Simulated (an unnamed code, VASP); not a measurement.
# SiC: VASP beside the unnamed code

The input INCAR:

```
ALGO     = Normal         # electronic algorithm
DIPOL    = 0.5 0.5 0.457
EDIFF    = 1E-6           # SCF threshold, eV
ENCUT    = 520            # plane-wave cutoff, eV
GGA      = PE             # functional
IDIPOL   = 3            
ISIF     = 2              # what is computed and relaxed
ISMEAR   = 0              # smearing method
IVDW     = 12             # dispersion correction
LASPH    = True           # aspherical terms in the spheres
LCHARG   = False          # write CHGCAR
LDIPOL   = True         
LREAL    = Auto         
LWAVE    = False          # write WAVECAR
NBANDS   = 66             # bands
NELM     = 100            # most SCF steps
PREC     = Accurate       # precision mode
SIGMA    = 0.05           # smearing width, eV
```

The input KPOINTS:

```
k-points
0
Gamma
  3 3 1
```

Contents of POSCAR:

```
SiC
1.0
    6.1499993378      0.0000000000      0.0000000000
   -3.0749996689      5.3260556598      0.0000000000
    0.0000000000      0.0000000000     23.6491351110
C Si
12 12
Direct
    0.5000000000      0.0000000000      0.3382787558
    0.5000000000      0.5000000000      0.3382787558
    0.0000000000      0.0000000000      0.3382787558
    0.0000000000      0.5000000000      0.3382787558
    0.6666666667      0.8333333333      0.4444444444
    0.6666666667      0.3333333333      0.4444444444
    0.1666666667      0.8333333333      0.4444444444
    0.1666666667      0.3333333333      0.4444444444
    0.8306706552      0.6691090774      0.5458793449
    0.8344126594      0.1677211194      0.5549317379
    0.3321628920      0.6656772024      0.5549348840
    0.3332906667      0.1666043517      0.5521174668
    0.1666666667      0.8333333333      0.3648201779
    0.1666666667      0.3333333333      0.3648201779
    0.6666666667      0.8333333333      0.3648201779
    0.6666666667      0.3333333333      0.3648201779
    0.3332392905      0.6674627170      0.4700177035
    0.3340036522      0.1660223297      0.4697510796
    0.8331800962      0.6667445371      0.4669335464
    0.8325667178      0.1667201147      0.4700211172
    0.5043163715      0.4992086605      0.5738536206
    0.4995743591      0.0005735431      0.5816491622
   -0.0056082117      0.5054663913      0.5721624839
    0.0007073470     -0.0046152040      0.5738792180
```

Input for the unnamed code:

```yaml
crystal:
  lattice:
    - [6.1499993378, 0.0, 0.0]
    - [-3.0749996689, 5.3260556598, 0.0]
    - [0.0, 0.0, 23.649135111]
  atoms:
    - { symbol: C, position: [0.5, 0.0, 0.3382787558] }
    - { symbol: C, position: [0.5, 0.5, 0.3382787558] }
    - { symbol: C, position: [0.0, 0.0, 0.3382787558] }
    - { symbol: C, position: [0.0, 0.5, 0.3382787558] }
    - { symbol: Si, position: [0.1666666667, 0.8333333333, 0.3648201779] }
    - { symbol: Si, position: [0.1666666667, 0.3333333333, 0.3648201779] }
    - { symbol: Si, position: [0.6666666667, 0.8333333333, 0.3648201779] }
    - { symbol: Si, position: [0.6666666667, 0.3333333333, 0.3648201779] }
    - { symbol: C, position: [0.6666666667, 0.8333333333, 0.4444444444] }
    - { symbol: C, position: [0.6666666667, 0.3333333333, 0.4444444444] }
    - { symbol: C, position: [0.1666666667, 0.8333333333, 0.4444444444] }
    - { symbol: C, position: [0.1666666667, 0.3333333333, 0.4444444444] }
    - { symbol: Si, position: [0.3332392905, 0.667462717, 0.4700177035] }
    - { symbol: Si, position: [0.3340036522, 0.1660223297, 0.4697510796] }
    - { symbol: Si, position: [0.8331800962, 0.6667445371, 0.4669335464] }
    - { symbol: Si, position: [0.8325667178, 0.1667201147, 0.4700211172] }
    - { symbol: C, position: [0.8306706552, 0.6691090774, 0.5458793449] }
    - { symbol: C, position: [0.8344126594, 0.1677211194, 0.5549317379] }
    - { symbol: C, position: [0.332162892, 0.6656772024, 0.554934884] }
    - { symbol: C, position: [0.3332906667, 0.1666043517, 0.5521174668] }
    - { symbol: Si, position: [0.5043163715, 0.4992086605, 0.5738536206] }
    - { symbol: Si, position: [0.4995743591, 0.0005735431, 0.5816491622] }
    - { symbol: Si, position: [-0.0056082117, 0.5054663913, 0.5721624839] }
    - { symbol: Si, position: [0.000707347, -0.004615204, 0.573879218] }
basis:
  ecutwfc: 420
kpoints:
  mp_grid: { grid: [3, 3, 1] }
hamiltonian:
  xc: pbe
  dispersion: d3bj
scf:
  occupations: { method: gaussian, width: 0.05 }
output:
  forces: true
  eigenvalues: true
  write_density: true
  volumetric_format: npy
efield:
  axis: 3
  dipole_correction: true
  ramp_width: 0.04
```

Alike in both runs: task single point; functional PBE; dispersion D3(BJ); k mesh 3 × 3 × 1; occupations gaussian, width 0.05 eV; no spin polarisation.

```csv
,VASP,unnamed code
version,VASP 6.6.1,unnamed code
potentials or method,"VASP PAW PBE potentials, release 64 (C, Si)","scalar-relativistic, plane waves, PAW"
plane-wave cutoff (eV),520,420
valence electrons in the cell,96,96
```

```csv
,VASP,unnamed code,unnamed code less VASP
gap on the k mesh at the Fermi level (eV),none,none,-
rms of the force components (eV/Å),0.979,0.979,+0.0001
```

A gap of «none» marks a metal or a gap that the smearing closes.

The k mesh is coarse, so the values compare programs but aren't converged.

How long it took:

- unnamed code: 25 s of wall time on 2 threads of an Arm Neoverse V1, started by `dft run input.yaml --threads 2 --pin off --max-ram 6144MiB --backend cpu --events-out ev --progress --plain --runs-dir out`.

Each time is that of a single run on a shared host, so it is rough. A time includes anything else that the run computed. The unnamed code was a development build. These times show the scale of the cost.
